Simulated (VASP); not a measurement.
TaW, 2 atoms in the cell. It takes space group Cmmm (No. 65, orthorhombic). Conventional cell: a = 3.228 Å, b = 4.614 Å, c = 4.521 Å, α = 90.00°, β = 90.00°, γ = 90.00°. Ta (site symmetry mmm) has 8 W at 2.78 to 3.23 Å and 6 Ta at 2.82 to 3.23 Å within 3.7 Å. Within 3.7 Å of W (site symmetry mmm) lie 8 Ta at 2.78 to 3.23 Å and 6 W at 2.82 to 3.23 Å. 

| Property | Result |
| --- | --- |
| Program | VASP 6.6.1 |
| Task | single point |
| Functional | LDA |
| Potentials or basis | VASP PAW LDA potentials, release 64 (Ta_pv, W_sv) |
| Cutoff | 520 eV |
| k mesh | 14 × 14 × 9 |
| Occupations | fermi-dirac, width 0.05 eV |
| Spin | collinear spin |
| Starting moments | [0.6, 1.0] μB |
| Dipole correction | no |
| k mesh for the DOS | 21 × 21 × 14 |
| Occupations for the DOS | tetrahedron |
| Further INCAR settings | ALGO = Normal; EDIFF = 1e-07 |

Potentials or basis: VASP PAW LDA potentials, release 64 (Ta_pv, W_sv).

Command:

```sh
$ cat potpaw_LDA.64/Ta_pv/POTCAR potpaw_LDA.64/W_sv/POTCAR > POTCAR
$ cp INCAR.step1 INCAR
$ cp KPOINTS.step1 KPOINTS
$ mpirun -np 1 vasp_std > vasp.out
$ cp INCAR.step2 INCAR
$ cp KPOINTS.step2 KPOINTS
$ mpirun -np 1 vasp_std > vasp.out
```

Hardware: 1 thread of Oxide Virtual Turin-like Processor, on a shared host.

How long does it take, and how much memory?

It took 17 min on 1 thread of Oxide Virtual Turin-like Processor (shared host), peak memory 0.9 GiB. Counts: k points 968.
